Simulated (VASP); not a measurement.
# YRh in VASP: a series of runs

Runs on YRh. Level: LDA. Tasks: single point.

Program: VASP 6.6.1. These are calculated values, not measurements. Logs are shortened: lines on timing, memory, paths and dates and some standing lists are left out, and cuts for length are marked.

## 1. The cell of the first run

The cell holds layers a few Å apart, 4 atoms: a = 3.407 Å, b = 3.407 Å, c = 7.314 Å, α = 90.00°, β = 90.00°, γ = 90.00°.

## 2. Single point, LDA

Input file INCAR:

```
SYSTEM = YRh
PREC = Accurate ; ENCUT = 400
EDIFF = 1E-6 ; ISMEAR = -1
SIGMA = 0.1 ; LREAL = .False.
LASPH = .True. ; NELM = 120
ALGO = Normal ; ISIF = 2
LWAVE = .False. ; LCHARG = .False.
NBANDS = 34 ; GGA_COMPAT = .False.
NELMDL = -8
```

Input file KPOINTS:

```
regular mesh
0
Gamma
  5 5 3
  0 0 0
```

Input file POSCAR:

```
YRh
1.0
    3.4070000000      0.0000000000      0.0000000000
    0.0000000000      3.4070000000      0.0000000000
    0.0000000000      0.0000000000      7.3140000000
Y Rh
2 2
Direct
    0.5000000000      0.5000000000      0.2329094887
    0.5000000000      0.5000000000      0.6987284660
    0.0000000000      0.0000000000      0.0000000000
    0.0000000000      0.0000000000      0.4658189773
```

Potentials or basis: VASP PAW LDA potentials, release 64 (Y_sv, Rh_pv).

Run with:

```sh
cat potpaw_LDA.64/Y_sv/POTCAR potpaw_LDA.64/Rh_pv/POTCAR > POTCAR
mpirun -np 1 vasp_std > vasp.out
```

OUTCAR:

```text
SYSTEM = YRh
   PREC = Accurate
   ENCUT = 400
   EDIFF = 1E-6
   ISMEAR = -1
   LREAL = .False.
   LASPH = .True.
   NELM = 120
   ISIF = 2
   NELMDL = -8

 ion  position               nearest neighbor table
   1  0.500  0.500  0.233-   4 2.95   4 2.95   4 2.95   4 2.95   3 2.95   3 2.95   3 2.95   3 2.95
                             2 3.41   2 3.91
   2  0.500  0.500  0.699-   4 2.95   4 2.95   4 2.95   4 2.95   3 3.26   3 3.26   3 3.26   3 3.26
                             1 3.41   1 3.91
   3  0.000  0.000  0.000-   1 2.95   1 2.95   1 2.95   1 2.95   2 3.26   2 3.26   2 3.26   2 3.26

   4  0.000  0.000  0.466-   1 2.95   1 2.95   1 2.95   1 2.95   2 2.95   2 2.95   2 2.95   2 2.95

  LATTYP: Found a simple tetragonal cell.
 ALAT       =     3.4070000000
 C/A-ratio  =     2.1467566774

  Lattice vectors:

 A1 = (   3.4070000000,   0.0000000000,   0.0000000000)
 A2 = (   0.0000000000,   3.4070000000,   0.0000000000)
 A3 = (   0.0000000000,   0.0000000000,   7.3140000000)

Analysis of symmetry for initial positions (statically):
=====================================================================
 Subroutine PRICEL returns:
 Original cell was already a primitive cell.

 Routine SETGRP: Setting up the symmetry group for a
 simple tetragonal supercell.

 Subroutine GETGRP returns: Found  8 space group operations
 (whereof  8 operations were pure point group operations)
 out of a pool of 16 trial point group operations.

The static configuration has the point symmetry C_4v.

Analysis of symmetry for dynamics (positions and initial velocities):
=====================================================================
 Subroutine PRICEL returns:
 Original cell was already a primitive cell.

 Routine SETGRP: Setting up the symmetry group for a
 simple tetragonal supercell.

 Subroutine GETGRP returns: Found  8 space group operations
 (whereof  8 operations were pure point group operations)
 out of a pool of 16 trial point group operations.

The dynamic configuration has the point symmetry C_4v.

 Subroutine INISYM returns: Found  8 space group operations
 (whereof  8 operations are pure point group operations),
 and found     1 'primitive' translations

----------------------------------------------------------------------------------------

                                     Primitive cell

  volume of cell :      84.8983

  direct lattice vectors                    reciprocal lattice vectors
     3.407000000  0.000000000  0.000000000     0.293513355  0.000000000  0.000000000
     0.000000000  3.407000000  0.000000000     0.000000000  0.293513355  0.000000000
     0.000000000  0.000000000  7.314000000     0.000000000  0.000000000  0.136724091

  length of vectors
     3.407000000  3.407000000  7.314000000     0.293513355  0.293513355  0.136724091

  position of ions in fractional coordinates (direct lattice)
     0.500000000  0.500000000  0.232909489
     0.500000000  0.500000000  0.698728466
     0.000000000  0.000000000  0.000000000
     0.000000000  0.000000000  0.465818977

  ion indices of the primitive-cell ions
   primitive index   ion index
                 1           1
                 2           2
                 3           3
                 4           4

----------------------------------------------------------------------------------------

 KPOINTS: regular mesh

Automatic generation of k-mesh.
 Grid dimensions read from file:
 generate k-points for:    5    5    3

 Generating k-lattice:

  Cartesian coordinates                     Fractional coordinates (reciprocal lattice)
     0.058702671  0.000000000  0.000000000     0.200000000  0.000000000  0.000000000
     0.000000000  0.058702671  0.000000000     0.000000000  0.200000000  0.000000000
     0.000000000  0.000000000  0.045574697     0.000000000  0.000000000  0.333333333

  Length of vectors
     0.058702671  0.058702671  0.045574697

  Shift w.r.t. Gamma in fractional coordinates (k-lattice)
     0.000000000  0.000000000  0.000000000

 Subroutine IBZKPT returns following result:
 ===========================================

 Found     12 irreducible k-points:

 Following reciprocal coordinates:
            Coordinates               Weight
  0.000000  0.000000  0.000000      1.000000
  0.200000  0.000000  0.000000      4.000000
  0.400000  0.000000  0.000000      4.000000
  0.200000  0.200000  0.000000      4.000000
  0.400000  0.200000  0.000000      8.000000
  0.400000  0.400000  0.000000      4.000000
  0.000000  0.000000  0.333333      2.000000
  0.200000  0.000000  0.333333      8.000000
  0.400000  0.000000  0.333333      8.000000
  0.200000  0.200000  0.333333      8.000000
  0.400000  0.200000  0.333333     16.000000
  0.400000  0.400000  0.333333      8.000000
   k-points           NKPTS =     12   k-points in BZ     NKDIM =     12   number of bands    NBANDS=     34
   number of dos      NEDOS =    301   number of ions     NIONS =      4
   total plane-waves  NPLWV =  27648
   dimension x,y,z NGX =    24 NGY =   24 NGZ =   48
   dimension x,y,z NGXF=    48 NGYF=   48 NGZF=   96
   ions per type =               2   2
   NGX,Y,Z   is equivalent  to a cutoff of  11.71, 11.71, 10.91 a.u.
   NGXF,Y,Z  is equivalent  to a cutoff of  23.42, 23.42, 21.82 a.u.
 SYSTEM =  YRh
   PREC   = accura    normal or accurate (medium, high low for compatibility)
   ISTART =      0    job   : 0-new  1-cont  2-samecut
   ICHARG =      2    charge: 1-file 2-atom 10-const
   ISPIN  =      1    spin polarized calculation?
   LNONCOLLINEAR =      F non collinear calculations
   LSORBIT =      F    spin-orbit coupling
   LASPH  =      T    aspherical Exc in radial PAW
   ENCUT  =  400.0 eV  29.40 Ry    5.42 a.u.   5.56  5.56 11.93*2*pi/ulx,y,z
   NELM   =    120;   NELMIN=  2; NELMDL= -8     # of ELM steps
   EDIFF  = 0.1E-05   stopping-criterion for ELM
   LREAL  =      F    real-space projection
   EDIFFG = 0.1E-04   stopping-criterion for IOM
   NSW    =      0    number of steps for IOM
   IBRION =     -1    ionic relax: 0-MD 1-quasi-New 2-CG
   NFREE  =      0    steps in history (QN), initial steepest desc. (CG)
   ISIF   =      2    stress and relaxation
   ISYM   =      2    0-nonsym 1-usesym 2-fastsym
   POTIM  = 0.5000    time-step for ionic-motion
   TEBEG  =    0.0;   TEEND  =   0.0 temperature during run
   PSTRESS=    0.0 pullay stress
   NELECT =      52.0000    total number of electrons
   NUPDOWN=      -1.0000    fix difference up-down
   EMIN   =  10.00;   EMAX   =-10.00  energy-range for DOS
   EFERMI =   0.00;   METHOD = LEGACY
   ISMEAR =    -1;   SIGMA  =   0.10  broadening in eV -4-tet -1-fermi 0-gaus
   EFERMI_NEDOS =   21; number of points for ismear=-14 and -15
   IALGO  =     38    algorithm
   IMIX   =      4    mixing-type and parameters
     AMIX     =   0.40;   BMIX     =  1.00
     AMIX_MAG =   1.60;   BMIX_MAG =  1.00
  volume/ion in A,a.u.               =      21.22       143.23
  Fermi-wavevector in a.u.,A,eV,Ry     =   1.390303  2.627292 26.299288  1.932943
  Thomas-Fermi vector in A             =   2.514251
   LORBIT       =      0    0 simple, 1 ext, 2 COOP (PROOUT), +10 PAW based schemes
   GGA     = CA    functional components
   LHFCALC =     F    Hartree Fock is set to
   AEXX    =    0.0000 exact exchange contribution
   IVDW    =     0    specifies the selected vdW correction
   LEPSILON=     F    determine dielectric tensor
   LRPA    =     F    only Hartree local field effects (RPA)
 non-spin polarized calculation
  energy-cutoff  :      400.00
  volume of cell :       84.90
 maximum number of plane-waves:      1556
 NGX is ok and might be reduce to    24
   NGX = 11   NGY = 11   NGZ = 23

 number of electron      51.9999994 magnetization

 Free energy of the ion-electron system (eV)
  ---------------------------------------------------
  ext. energy  EPLUGINS =         0.00000000
  ---------------------------------------------------
  free energy    TOTEN  =       -34.03334575 eV

  energy without entropy =      -33.97201612  energy(sigma->0) =      -34.00268093

 E-fermi :   5.6340     XC(G=0): -11.5891

 val. band max:        5.6142405503   @ k =   0.4000   0.4000   0.3333
 cond. band min:       5.6477958560   @ k =   0.0000   0.0000   0.0000
 fundamental gap:      0.0335553057
 Fermi energy:         5.6339928542

 k-point     1 :       0.0000    0.0000    0.0000
  band No.  band energies     occupation
      1     -39.9521      2.00000
      2     -39.9521      2.00000
      3     -39.9431      2.00000
      4     -39.5286      2.00000
      5     -39.4335      2.00000
      6     -39.4335      2.00000
[... 26 lines left out ...]
     33      10.7787      0.00000
     34      11.2200      0.00000

 k-point     2 :       0.2000    0.0000    0.0000
  band No.  band energies     occupation
      1     -39.9643      2.00000
      2     -39.9512      2.00000
      3     -39.9407      2.00000
      4     -39.5270      2.00000
      5     -39.4444      2.00000
      6     -39.4327      2.00000
[... 26 lines left out ...]
     33       9.3507      0.00000
     34       9.9027      0.00000

 k-point     3 :       0.4000    0.0000    0.0000
  band No.  band energies     occupation
      1     -39.9838      2.00000
      2     -39.9496      2.00000
      3     -39.9369      2.00000
      4     -39.5243      2.00000
      5     -39.4621      2.00000
      6     -39.4313      2.00000
[... 26 lines left out ...]
     33       8.4556      0.00000
     34      10.4524      0.00000
[... 260 lines left out ...]
 k-point    11 :       0.4000    0.2000    0.3333
  band No.  band energies     occupation
      1     -39.9815      2.00000
      2     -39.9604      2.00000
      3     -39.9355      2.00000
      4     -39.5232      2.00000
      5     -39.4605      2.00000
      6     -39.4415      2.00000
[... 26 lines left out ...]
     33       9.6350      0.00000
     34      10.2572      0.00000

 k-point    12 :       0.4000    0.4000    0.3333
  band No.  band energies     occupation
      1     -39.9779      2.00000
      2     -39.9771      2.00000
      3     -39.9336      2.00000
      4     -39.5216      2.00000
      5     -39.4578      2.00000
      6     -39.4574      2.00000
[... 26 lines left out ...]
     33      10.5979      0.00000
     34      10.7939      0.00000

------------------------ aborting loop because EDIFF is reached ----------------------------------------

  FORCE on cell =-STRESS in cart. coord.  units (eV):
  Direction    XX          YY          ZZ          XY          YZ          ZX
  --------------------------------------------------------------------------------------
  -------------------------------------------------------------------------------------
  Total       -5.2992252     -5.2992252     -7.1640471      0.0000000      0.0000000      0.0000000
  in kB     -100.0054662   -100.0054662   -135.1978527      0.0000000      0.0000000      0.0000000
  external PRESSURE =    -111.7362617 kB  Pullay stress =       0.0000000 kB

 VOLUME and BASIS-vectors are now :
 -----------------------------------------------------------------------------
  energy-cutoff  :      400.00
  volume of cell :       84.90
      direct lattice vectors                 reciprocal lattice vectors
     3.407000000  0.000000000  0.000000000     0.293513355  0.000000000  0.000000000
     0.000000000  3.407000000  0.000000000     0.000000000  0.293513355  0.000000000
     0.000000000  0.000000000  7.314000000     0.000000000  0.000000000  0.136724091

 POSITION                                       TOTAL-FORCE (eV/Angst)
 -----------------------------------------------------------------------------------
      1.70350      1.70350      1.70350         0.000000      0.000000     -1.185619
      1.70350      1.70350      5.11050         0.000000     -0.000000      1.327187
      0.00000      0.00000      0.00000         0.000000     -0.000000     -0.393810
      0.00000      0.00000      3.40700         0.000000     -0.000000      0.252243
 -----------------------------------------------------------------------------------
    total drift:                                0.000000      0.000000      0.000691

  FREE ENERGIE OF THE ION-ELECTRON SYSTEM (eV)
  ---------------------------------------------------
  free  energy   TOTEN  =       -34.0333457451 eV

  energy  without entropy=      -33.9720161239  energy(sigma->0) =      -34.00268093
```

Wall time 27 s (1 thread of Intel Xeon (Emerald Rapids), shared host); peak memory 0.16 GiB.

Results:

* Free energy: -34.0333 eV
* Largest force: 1.327 eV/Å
* Band gap on the k mesh: zero (bands 26 and 27 overlap by 0.15 eV)

Forces in eV/Å, atoms in the order of the input:
```
Y    0.000  0.000 -1.186
Y    0.000  0.000  1.327
Rh   0.000  0.000 -0.394
Rh   0.000  0.000  0.252
```

Caveat: the k points lie up to 0.37 Å⁻¹ apart.

## 3. Single point, LDA

This run uses another cell than the first one.

Input file INCAR:

```
  PREC = Accurate
  ENCUT = 400
  EDIFF = 1E-6
  ISMEAR = -1
  SIGMA = 0.1
  LREAL = F
  LASPH = T
  NELM = 120
  ALGO = Normal
  ISIF = 2
  LWAVE = F
  LCHARG = F
  GGA = CA
  NBANDS = 34
  GGA_COMPAT = F
  NELMDL = -8
```

Input file KPOINTS:

```
regular mesh
0
Gamma
  5 5 3
```

Input file POSCAR:

```
YRh
1.0
    3.4070000000      0.0000000000      0.0000000000
    0.0000000000      3.4070000000      0.0000000000
    0.0000000000      0.0000000000     10.8140000000
Y Rh
2 2
Direct
    0.5000000000      0.5000000000      0.1575272795
    0.5000000000      0.5000000000      0.4725818384
    0.0000000000      0.0000000000      0.0000000000
    0.0000000000      0.0000000000      0.3150545589
```

Potentials or basis: VASP PAW LDA potentials, release 64 (Y_sv, Rh_pv).

Run with:

```sh
cat potpaw_LDA.64/Y_sv/POTCAR potpaw_LDA.64/Rh_pv/POTCAR > POTCAR
mpirun -np 1 vasp_std > vasp.out
```

Run time: 58 s. Hardware: 1 thread of Intel Xeon (Emerald Rapids), shared host; peak memory 0.18 GiB.

The run converged. Its results:

```
Free energy            : -30.9133 eV
Largest force          : 1.730 eV/Å
Band gap on the k mesh : zero (bands 26 and 27 overlap by 0.43 eV)
```

Forces on the atoms (eV/Å):
```
Y    0.000  0.000 -1.730
Y    0.000  0.000 -0.878
Rh   0.000  0.000  1.683
Rh   0.000  0.000  0.926
```

Levels at points of the mesh, in eV from the Fermi level:
```
           k point  band 24  band 25  band 26  band 27  band 28  band 29
(0.00, 0.00, 0.00)    -0.68    -0.68    -0.54    -0.33     0.04     0.93
```

Caveat: the k points lie up to 0.37 Å⁻¹ apart; there is no dipole correction, which matters where the two faces differ.

[end of part 1 of 2]

The gap in the log of VASP goes by the Fermi energy; the results here count the filled bands.